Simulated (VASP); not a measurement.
# SnO in VASP: single point with PBE+D3(BJ)

Aim: the single point of SnO with PBE+D3(BJ).

Everything below comes from runs of VASP 6.6.1. Logs are shortened: lines on timing, memory, paths and dates and some standing lists are left out, and cuts for length are marked.

### 1 The cell of the first run

The cell holds a slab with vacuum, 8 atoms: a = 3.820 Å, b = 3.820 Å, c = 22.226 Å, α = 90.00°, β = 90.00°, γ = 90.00°.

### 2 Single point, PBE+D3(BJ) (layers slid over each other, then relaxed in part)

INCAR

```
SYSTEM = SnO
  PREC = Accurate
  ENCUT = 520
  EDIFF = 1E-6
  ISMEAR = 0
  SIGMA = 0.05
  LREAL = .FALSE.
  LASPH = .TRUE.
  NELM = 120
  ALGO = Normal
  ISIF = 2
  LWAVE = .FALSE.
  LCHARG = .TRUE.
  LDIPOL = .TRUE.
  IDIPOL = 3
  DIPOL = 0.5 0.5 0.390
  GGA = PE
  IVDW = 12
  LELF = .TRUE.
  LVHAR = .TRUE.
  LVACPOTAV = .TRUE.
  NBANDS = 50
  GGA_COMPAT = .FALSE.
  NELMDL = -8
```

KPOINTS

```
Automatic mesh
0
G
  7 7 1
  0 0 0
```

POSCAR

```
SnO
1.0
    3.8201629585      0.0000000000      0.0000000000
    0.0000000000      3.8201629585      0.0000000000
    0.0000000000      0.0000000000     22.2260830948
Sn O
4 4
Direct
    0.7500000000      0.2500000000      0.2024648239
    0.2500000000      0.7500000000      0.3085996470
    0.2500000000      1.2500000000      0.4715469171
    0.7500000000      0.7500000000      0.5776822335
    0.2500000000      0.2500000000      0.2555463770
    0.7500000000      0.7500000000      0.2555901175
    0.7500000000      1.2500000000      0.5245577035
    0.2500000000      0.7500000000      0.5246013113
```

Potentials or basis: VASP PAW PBE potentials, release 64 (Sn_d, O).

On the command line:

```sh
$ cat potpaw_PBE.64/Sn_d/POTCAR potpaw_PBE.64/O/POTCAR > POTCAR
$ mpirun -np 1 vasp_std > vasp.out
```

OUTCAR:

```text
SYSTEM = SnO
   PREC = Accurate
   ENCUT = 520
   EDIFF = 1E-6
   ISMEAR = 0
   LREAL = .FALSE.
   LASPH = .TRUE.
   NELM = 120
   ISIF = 2
   GGA = PE
   IVDW = 12
   NELMDL = -8
 IVDW          = 12

 ion  position               nearest neighbor table
   1  0.750  0.250  0.202-   5 2.25   5 2.25   6 2.25   6 2.25   2 3.59   2 3.59   2 3.59   2 3.59

   2  0.250  0.750  0.309-   6 2.24   6 2.24   5 2.24   5 2.24   1 3.59   1 3.59   1 3.59   1 3.59

   3  0.250  0.250  0.472-   7 2.24   7 2.24   8 2.24   8 2.24   4 3.59   4 3.59   4 3.59   4 3.59

   4  0.750  0.750  0.578-   8 2.25   8 2.25   7 2.25   7 2.25   3 3.59   3 3.59   3 3.59   3 3.59

   5  0.250  0.250  0.256-   2 2.24   2 2.24   1 2.25   1 2.25
   6  0.750  0.750  0.256-   2 2.24   2 2.24   1 2.25   1 2.25
   7  0.750  0.250  0.525-   3 2.24   3 2.24   4 2.25   4 2.25
   8  0.250  0.750  0.525-   3 2.24   3 2.24   4 2.25   4 2.25

  LATTYP: Found a simple tetragonal cell.
 ALAT       =     3.8201629585
 C/A-ratio  =     5.8180981639

  Lattice vectors:

 A1 = (   3.8201629585,   0.0000000000,   0.0000000000)
 A2 = (   0.0000000000,   3.8201629585,   0.0000000000)
 A3 = (   0.0000000000,   0.0000000000,  22.2260830948)

Analysis of symmetry for initial positions (statically):
=====================================================================
 Subroutine PRICEL returns:
 Original cell was already a primitive cell.

 Routine SETGRP: Setting up the symmetry group for a
 simple tetragonal supercell.

 Subroutine GETGRP returns: Found  8 space group operations
 (whereof  1 operations were pure point group operations)
 out of a pool of 16 trial point group operations.

The static configuration has the point symmetry C_1 .
 The point group associated with its full space group is D_2h.

Analysis of symmetry for dynamics (positions and initial velocities):
=====================================================================
 Subroutine PRICEL returns:
 Original cell was already a primitive cell.

 Routine SETGRP: Setting up the symmetry group for a
 simple tetragonal supercell.

 Subroutine GETGRP returns: Found  8 space group operations
 (whereof  1 operations were pure point group operations)
 out of a pool of 16 trial point group operations.

The dynamic configuration has the point symmetry C_1 .
 The point group associated with its full space group is D_2h.

 Subroutine INISYM returns: Found  8 space group operations
 (whereof  1 operations are pure point group operations),
 and found     1 'primitive' translations

----------------------------------------------------------------------------------------

                                     Primitive cell

  volume of cell :     324.3596

  direct lattice vectors                    reciprocal lattice vectors
     3.820162959  0.000000000  0.000000000     0.261768938  0.000000000  0.000000000
     0.000000000  3.820162959  0.000000000     0.000000000  0.261768938  0.000000000
     0.000000000  0.000000000 22.226083095     0.000000000  0.000000000  0.044992183

  length of vectors
     3.820162959  3.820162959 22.226083095     0.261768938  0.261768938  0.044992183

  position of ions in fractional coordinates (direct lattice)
     0.750000000  0.250000000  0.202464824
     0.250000000  0.750000000  0.308599647
     0.250000000  0.250000000  0.471546917
     0.750000000  0.750000000  0.577682233
     0.250000000  0.250000000  0.255546377
     0.750000000  0.750000000  0.255590117
     0.750000000  0.250000000  0.524557704
     0.250000000  0.750000000  0.524601311

  ion indices of the primitive-cell ions
   primitive index   ion index
                 1           1
                 2           2
                 3           3
                 4           4
                 5           5
                 6           6
                 7           7
                 8           8

----------------------------------------------------------------------------------------

 KPOINTS: Automatic mesh

Automatic generation of k-mesh.
 Grid dimensions read from file:
 generate k-points for:    7    7    1

 Generating k-lattice:

  Cartesian coordinates                     Fractional coordinates (reciprocal lattice)
     0.037395563  0.000000000  0.000000000     0.142857143  0.000000000  0.000000000
     0.000000000  0.037395563  0.000000000     0.000000000  0.142857143  0.000000000
     0.000000000  0.000000000  0.044992183     0.000000000  0.000000000  1.000000000

  Length of vectors
     0.037395563  0.037395563  0.044992183

  Shift w.r.t. Gamma in fractional coordinates (k-lattice)
     0.000000000  0.000000000  0.000000000

 Subroutine IBZKPT returns following result:
 ===========================================

 Found     16 irreducible k-points:

 Following reciprocal coordinates:
            Coordinates               Weight
  0.000000  0.000000  0.000000      1.000000
  0.142857  0.000000  0.000000      2.000000
  0.000000  0.142857  0.000000      2.000000
  0.285714  0.000000  0.000000      2.000000
  0.000000  0.285714  0.000000      2.000000
  0.428571  0.000000  0.000000      2.000000
[... 8 lines left out ...]
 -0.285714  0.428571  0.000000      4.000000
  0.428571  0.428571  0.000000      4.000000
   k-points           NKPTS =     16   k-points in BZ     NKDIM =     16   number of bands    NBANDS=     50
   number of dos      NEDOS =    301   number of ions     NIONS =      8
   total plane-waves  NPLWV = 131712
   dimension x,y,z NGX =    28 NGY =   28 NGZ =  168
   dimension x,y,z NGXF=    56 NGYF=   56 NGZF=  336
   ions per type =               4   4
   NGX,Y,Z   is equivalent  to a cutoff of  12.19, 12.19, 12.57 a.u.
   NGXF,Y,Z  is equivalent  to a cutoff of  24.37, 24.37, 25.13 a.u.
 SYSTEM =  SnO
   PREC   = accura    normal or accurate (medium, high low for compatibility)
   ISTART =      0    job   : 0-new  1-cont  2-samecut
   ICHARG =      2    charge: 1-file 2-atom 10-const
   ISPIN  =      1    spin polarized calculation?
   LNONCOLLINEAR =      F non collinear calculations
   LSORBIT =      F    spin-orbit coupling
   LASPH  =      T    aspherical Exc in radial PAW
   ENCUT  =  520.0 eV  38.22 Ry    6.18 a.u.   7.10  7.10 41.33*2*pi/ulx,y,z
   NELM   =    120;   NELMIN=  2; NELMDL= -8     # of ELM steps
   EDIFF  = 0.1E-05   stopping-criterion for ELM
   LREAL  =      F    real-space projection
   EDIFFG = 0.1E-04   stopping-criterion for IOM
   NSW    =      0    number of steps for IOM
   IBRION =     -1    ionic relax: 0-MD 1-quasi-New 2-CG
   NFREE  =      0    steps in history (QN), initial steepest desc. (CG)
   ISIF   =      2    stress and relaxation
   ISYM   =      2    0-nonsym 1-usesym 2-fastsym
   POTIM  = 0.5000    time-step for ionic-motion
   TEBEG  =    0.0;   TEEND  =   0.0 temperature during run
   PSTRESS=    0.0 pullay stress
   NELECT =      80.0000    total number of electrons
   NUPDOWN=      -1.0000    fix difference up-down
   EMIN   =  10.00;   EMAX   =-10.00  energy-range for DOS
   EFERMI =   0.00;   METHOD = LEGACY
   ISMEAR =     0;   SIGMA  =   0.05  broadening in eV -4-tet -1-fermi 0-gaus
   EFERMI_NEDOS =   21; number of points for ismear=-14 and -15
   IALGO  =     38    algorithm
   IMIX   =      4    mixing-type and parameters
     AMIX     =   0.40;   BMIX     =  1.00
     AMIX_MAG =   1.60;   BMIX_MAG =  1.00
  volume/ion in A,a.u.               =      40.54       273.61
  Fermi-wavevector in a.u.,A,eV,Ry     =   1.026666  1.940118 14.341132  1.054043
  Thomas-Fermi vector in A             =   2.160571
   LORBIT       =      0    0 simple, 1 ext, 2 COOP (PROOUT), +10 PAW based schemes
   GGA     = PE    functional components
   LHFCALC =     F    Hartree Fock is set to
   AEXX    =    0.0000 exact exchange contribution
   IVDW    =    12    specifies the selected vdW correction
   LEPSILON=     F    determine dielectric tensor
   LRPA    =     F    only Hartree local field effects (RPA)
 non-spin polarized calculation
 Gauss-broadening in eV      SIGMA  =   0.05
  energy-cutoff  :      520.00
  volume of cell :      324.36
 maximum number of plane-waves:      8769
   NGX = 15   NGY = 15   NGZ = 83

 dipolmoment           0.000000      0.000000      0.000004 electrons x Angstroem

 number of electron      79.9999970 magnetization

 dipolmoment           0.000000      0.000000     -0.000093 electrons x Angstroem

 Free energy of the ion-electron system (eV)
  ---------------------------------------------------
  ext. energy  EPLUGINS =         0.00000000
  ---------------------------------------------------
  free energy    TOTEN  =       -45.14476136 eV

  energy without entropy =      -45.14476136  energy(sigma->0) =      -45.14476136

 E-fermi :   0.2995     XC(G=0):  -5.2441

 val. band max:        0.0252284076   @ k =   0.2857   0.0000   0.0000
 cond. band min:       1.9724594261   @ k =   0.4286   0.0000   0.0000
 fundamental gap:      1.9472310185
 Fermi energy:         0.2994931840

 k-point     1 :       0.0000    0.0000    0.0000
  band No.  band energies     occupation
      1     -21.0565      2.00000
      2     -21.0562      2.00000
      3     -20.6923      2.00000
      4     -20.6920      2.00000
      5     -20.6570      2.00000
      6     -20.6569      2.00000
[... 42 lines left out ...]
     49       5.3089      0.00000
     50       5.3208      0.00000

 k-point     2 :       0.1429    0.0000    0.0000
  band No.  band energies     occupation
      1     -21.0476      2.00000
      2     -21.0472      2.00000
      3     -20.6932      2.00000
      4     -20.6928      2.00000
      5     -20.6585      2.00000
      6     -20.6559      2.00000
[... 734 lines left out ...]
 k-point    16 :       0.4286    0.4286    0.0000
  band No.  band energies     occupation
      1     -20.9973      2.00000
      2     -20.9968      2.00000
      3     -20.9831      2.00000
      4     -20.9827      2.00000
      5     -20.6635      2.00000
      6     -20.6625      2.00000
[... 42 lines left out ...]
     49       6.4395      0.00000
     50       6.4485      0.00000

------------------------ aborting loop because EDIFF is reached ----------------------------------------

 Edisp (eV)   -1.29342

 E8    (eV) :    -0.5722

  FORCE on cell =-STRESS in cart. coord.  units (eV):
  Direction    XX          YY          ZZ          XY          YZ          ZX
  --------------------------------------------------------------------------------------
  -------------------------------------------------------------------------------------
  Total       0.38427     0.66337     0.28958    -0.00000     0.00000     0.00000
  in kB       1.89812     3.27672     1.43040    -0.00000     0.00000     0.00000
  external pressure =        2.20 kB  Pullay stress =        0.00 kB

 VOLUME and BASIS-vectors are now :
 -----------------------------------------------------------------------------
  energy-cutoff  :      520.00
  volume of cell :      324.36
      direct lattice vectors                 reciprocal lattice vectors
     3.820162959  0.000000000  0.000000000     0.261768938  0.000000000  0.000000000
     0.000000000  3.820162959  0.000000000     0.000000000  0.261768938  0.000000000
     0.000000000  0.000000000 22.226083095     0.000000000  0.000000000  0.044992183

 POSITION                                       TOTAL-FORCE (eV/Angst)
 -----------------------------------------------------------------------------------
      2.86512      0.95504      4.50000        -0.000000      0.000000     -0.097337
      0.95504      2.86512      6.85896        -0.000000      0.000000      0.096851
      0.95504      0.95504     10.48064        -0.000000      0.000000     -0.096851
      2.86512      2.86512     12.83961        -0.000000     -0.000000      0.097337
      0.95504      0.95504      5.67980        -0.000000      0.000000      0.000886
      2.86512      2.86512      5.68077        -0.000000      0.000000      0.001898
      2.86512      0.95504     11.65886        -0.000000     -0.000000     -0.001898
      0.95504      2.86512     11.65983         0.000000      0.000000     -0.000886
 -----------------------------------------------------------------------------------
    total drift:                                0.000000      0.000000     -0.046351

  FREE ENERGIE OF THE ION-ELECTRON SYSTEM (eV)
  ---------------------------------------------------
  free  energy   TOTEN  =       -46.4381802712 eV

  energy  without entropy=      -46.4381802712  energy(sigma->0) =      -46.43818027

 vacuum level on the upper side and lower side of the slab         4.932         4.933
```

It took 11 min on 1 thread of Oxide Virtual Turin-like, shared host; peak memory 0.42 GiB.

What came out:

| Property | Result |
| --- | --- |
| Free energy | -46.4382 eV |
| Largest force | 0.097 eV/Å |
| Band gap on the k mesh | 1.95 eV (least direct gap 2.13 eV) |
| Dispersion energy per atom | -0.162 eV |

Forces in eV/Å, atoms in the order of the input:
```
Sn   0.000  0.000 -0.097
Sn   0.000  0.000  0.097
Sn   0.000  0.000 -0.097
Sn   0.000  0.000  0.097
O    0.000  0.000  0.001
O    0.000  0.000  0.002
O    0.000  0.000 -0.002
O    0.000  0.000 -0.001
```

Caveat: the cell differs from its parent crystal (layers slid over each other, then relaxed in part); spin-orbit coupling is left out, which moves the levels of the heavy elements.
